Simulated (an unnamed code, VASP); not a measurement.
C in VASP and in the unnamed code

The input INCAR:

```
SYSTEM = C
PREC     = Accurate       ! precision mode
ENCUT    = 520            ! plane-wave cutoff, eV
EDIFF    = 1E-6           ! SCF threshold, eV
ISMEAR   = -1             ! smearing method
SIGMA    = 0.05           ! smearing width, eV
LREAL    = .FALSE.        ! projectors in reciprocal space
LASPH    = .TRUE.         ! aspherical terms in the spheres
NELM     = 80             ! most SCF steps
ALGO     = Normal         ! electronic algorithm
ISIF     = 2              ! what is computed and relaxed
LWAVE    = .FALSE.        ! write WAVECAR
LCHARG   = .FALSE.        ! write CHGCAR
GGA      = CA             ! functional
NBANDS   = 16             ! bands
```

The input KPOINTS:

```
Automatic mesh
0
G
  14 14 5
  0 0 0
```

Contents of POSCAR:

```
C
1.0
    2.4449954633      0.0000000000      0.0000000000
   -1.2224977317      2.1174281834      0.0000000000
    0.0000000000      0.0000000000      6.6104633561
C
4
Direct
    1.0000000000      1.0000000000      0.2500000000
    0.0000000000      0.0000000000      0.7500000000
    0.3333333333      0.6666666667      0.2500000000
    0.6666666667      0.3333333333      0.7500000000
```

Input for the unnamed code:

```yaml
crystal:
  lattice:
    - [2.4449954633, 0.0, 0.0]
    - [-1.2224977317, 2.1174281834, 0.0]
    - [0.0, 0.0, 6.6104633561]
  atoms:
    - { symbol: C, position: [1.0, 1.0, 0.25] }
    - { symbol: C, position: [0.0, 0.0, 0.75] }
    - { symbol: C, position: [0.3333333333, 0.6666666667, 0.25] }
    - { symbol: C, position: [0.6666666667, 0.3333333333, 0.75] }
hamiltonian:
  xc: lda
  pseudopotentials:
    kind: paw
    paw:
      C: "pseudopotentials/C.paw"
basis:
  ecutwfc: 420
  fft_grid_basis: typed
kpoints:
  mp_grid: { grid: [14, 14, 5], shift: [0, 0, 0] }
magnetization:
  spin_polarized: false
scf:
  occupations: { method: fermi_dirac, width: 0.05 }
  lower_state_search: "off"
output:
  stress: true
```

Alike in both runs: task single point; functional LDA; k mesh 14 × 14 × 5; occupations fermi-dirac, width 0.05 eV; no spin polarisation.

```csv
,VASP,unnamed code
version,VASP 6.6.1,unnamed code
potentials or method,"VASP PAW LDA potentials, release 64 (C), cutoff 520 eV","plane waves (420 eV) with PAW, scalar-relativistic"
valence electrons in the cell,16,16
```

The unnamed code gave:

```
pressure (GPa)                                                : 0.0
traceless stress, the component that is largest in VASP (GPa) : 0.14
```

Question: What did VASP give for the same quantities?

Answer: Pressure (GPa): 0.8; traceless stress, the component that is largest in VASP (GPa): -0.80.

LDA's correlation is that of Perdew and Zunger in VASP and of Perdew and Wang (1992) in the unnamed code.

Cost of the runs:

- unnamed code: 1.3 s of wall time on 2 threads of an Arm Neoverse V1, started by `dft run input.yaml --threads 2 --pin off --max-ram 5120MiB --backend cpu --events-out ev --progress --plain --runs-dir out`.

Each time is that of a single run on a shared host, so it is rough. A run may also have computed things that aren't shown. The unnamed code was a development build.
